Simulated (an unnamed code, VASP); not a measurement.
**Two plane-wave programs on Y**

```xyz
17
Lattice="-3.6500 -6.3220 0.0000 5.4750 -3.1610 0.0000 0.0000 0.0000 11.4683" Properties=species:S:1:pos:R:3 pbc="T T T"
Y     0.2365   -6.4641    0.1257
Y     0.0140   -4.2064    2.9042
Y    -0.0676   -6.2877    5.6480
Y     0.3196   -4.0789    8.3692
Y    -1.8383   -2.9692    0.2577
Y     3.6089   -4.1945    2.9505
Y    -1.8321   -3.1442    5.7792
Y     3.7829   -4.2967    8.7287
Y     1.7398   -3.1181   -0.0491
Y     1.8216   -1.0755    2.9026
Y     1.8900   -3.2006    5.6589
Y     1.8638   -1.4019    8.3739
Y    -0.1749   -0.0900    0.2532
Y     1.8237   -7.3794    2.9858
Y    -0.0198   -0.0077    5.7801
Y     1.4037   -7.1384    8.4622
Y    -1.8937   -5.2277    9.6796
```

Alike in both runs: functional PBEsol; k mesh 3 × 3 × 2; occupations gaussian, width 0.1 eV; no spin polarisation.

The unnamed code relaxed the structure, and its values are those at the end. VASP's run is a single point on that final structure, the one shown.

|  | VASP | unnamed code |
| --- | --- | --- |
| version | VASP 6.6.1 | unnamed code |
| potentials or method | VASP PAW PBE potentials, release 64 (Y_sv) | scalar-relativistic, plane waves, PAW |
| plane-wave cutoff (eV) | 520 | 420 |
| valence electrons in the cell | 187 | 187 |

|  | VASP | unnamed code | unnamed code less VASP |
| --- | --- | --- | --- |
| rms of the force components (eV/Å) | 0.010 | 0.008 | -0.0027 |

VASP's potentials were made for PBE, not for PBEsol. With one functional, cell and mesh, what is left measures potentials, basis and numerics.

Run times:

|  | unnamed code | VASP |
| --- | --- | --- |
| wall time | 91 s | not given |
| run on | 4 threads | 1 core |
| processor | AMD EPYC 7B13 (Zen 3) | Intel Xeon Platinum 8259CL (Skylake/Cascade Lake) |
| launch command | `dft run input.yaml --threads 4 --pin off --max-ram 10240MiB --backend cpu --events-out ev --progress --plain --runs-dir out` | `mpirun -np 1 vasp_std > vasp.out` |

Each run was timed once on a shared host, so it is rough. The unnamed code's time covers its whole relaxation, of 10 steps. The unnamed code was a development build. These times show the scale of the cost.
